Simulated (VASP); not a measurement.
Here is a VASP 6.6.1 calculation.

Contents of INCAR:

```
ALGO     = Normal         # electronic algorithm
DIPOL    = 0.5 0.5 0.500
EDIFF    = 1E-6           # SCF threshold, eV
ENCUT    = 400            # plane-wave cutoff, eV
GGA      = PE             # functional
GGA_COMPAT= False        
IDIPOL   = 3            
ISIF     = 2              # what is computed and relaxed
ISMEAR   = 0              # smearing method
IVDW     = 12             # dispersion correction
LASPH    = True           # aspherical terms in the spheres
LCHARG   = False          # write CHGCAR
LDIPOL   = True         
LREAL    = False          # projectors in reciprocal space
LWAVE    = False          # write WAVECAR
NBANDS   = 16             # bands
NELM     = 120            # most SCF steps
NELMDL   = -8           
PREC     = Accurate       # precision mode
SIGMA    = 0.02           # smearing width, eV
```

File KPOINTS:

```
k-points
0
Gamma
  9 9 1
```

Contents of POSCAR:

```
ZnSe
1.0
    3.9420000000      0.0000000000      0.0000000000
   -1.9710000000      3.4138721417      0.0000000000
    0.0000000000      0.0000000000     28.0000000000
Zn Se
1 1
Direct
    0.3333333333      0.6666666667      0.5153035714
    0.6666666667      0.3333333333      0.4846964286
```

Potentials or basis: VASP PAW PBE potentials, release 64 (Zn, Se).

Launch:

```sh
$ cat potpaw_PBE.64/Zn/POTCAR potpaw_PBE.64/Se/POTCAR > POTCAR
$ mpirun -np 1 vasp_std > vasp.out
```

Problem. Predict the largest force.

Solution. 1.033 eV/Å.

Problem. Estimate the dispersion energy per atom.

Solution. -0.144 eV.

Problem. What does it give for the band gap on the k mesh?

Solution. 1.73 eV.

Forces on the atoms (eV/Å):
```
Zn   0.000  0.000 -1.033
Se   0.000  0.000  1.033
```

Cost: the PBE+D3(BJ) single point behind this (2 atoms in its input) took 2.4 min of wall time on one MPI rank of Intel Xeon 8481C. The host was shared with other jobs.
